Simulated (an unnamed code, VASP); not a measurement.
# Ga2Te2O: VASP beside the unnamed code

```
CELL_PARAMETERS angstrom
4.14540 0.00000 0.00000
-2.07270 3.59002 0.00000
0.00000 0.00000 7.26989
ATOMIC_POSITIONS crystal
Ga 0.66667 0.33333 0.37800
Ga 0.33333 0.66667 0.62200
Te 0.66667 0.33333 0.79919
Te 0.33333 0.66667 0.20081
O 0.00000 0.00000 0.00000
```

Change from the starting cell: species swapped into the YbZn2Sb2 type (P-3m1, No. 164).

Alike in both runs: task relaxation of cell and atoms; functional PBE; k mesh 12 × 12 × 6; occupations gaussian, width 0.1 eV; no spin polarisation.

|  | VASP | unnamed code |
| --- | --- | --- |
| version | VASP 6.6.1 | unnamed code |
| potentials or method | VASP PAW PBE potentials, release 64 (Ga_d, Te, O) | scalar-relativistic, plane waves, PAW |
| plane-wave cutoff (eV) | 600 | 420 |
| valence electrons in the cell | 44 | 64 |

```csv
,VASP,unnamed code,unnamed code less VASP
"gap on the k mesh at the Fermi level, each at its own relaxed structure (eV)",none,none,-
relaxed volume (Å³/atom),21.46,21.49,+0.031
relaxed length of the cell vector where the two differ most in proportion (Å),7.319,7.326,+0.0076
```

A gap of «none» marks a metal or a gap that the smearing closes. VASP's potentials hold 44 valence electrons a cell and the unnamed code's 64, so a difference there can come from the potentials and not from the codes.

Neither program's run includes spin-orbit coupling.

Cost of the runs:

|  | VASP | unnamed code |
| --- | --- | --- |
| wall time | not given | 210 s |
| run on | 1 core | 1 thread |
| processor | Intel Xeon 8259CL | Arm Neoverse V1 |
| launch command | `mpirun -np 1 vasp_std > vasp.out` | `dft run input.yaml --threads 1 --pin off --max-ram 2560MiB --backend cpu --events-out ev --progress --plain --runs-dir out` |

Each time is that of a single run on a shared host, so it is rough. The unnamed code's time covers its whole relaxation, of 7 steps. The unnamed code was a development build. These times show the scale of the cost.
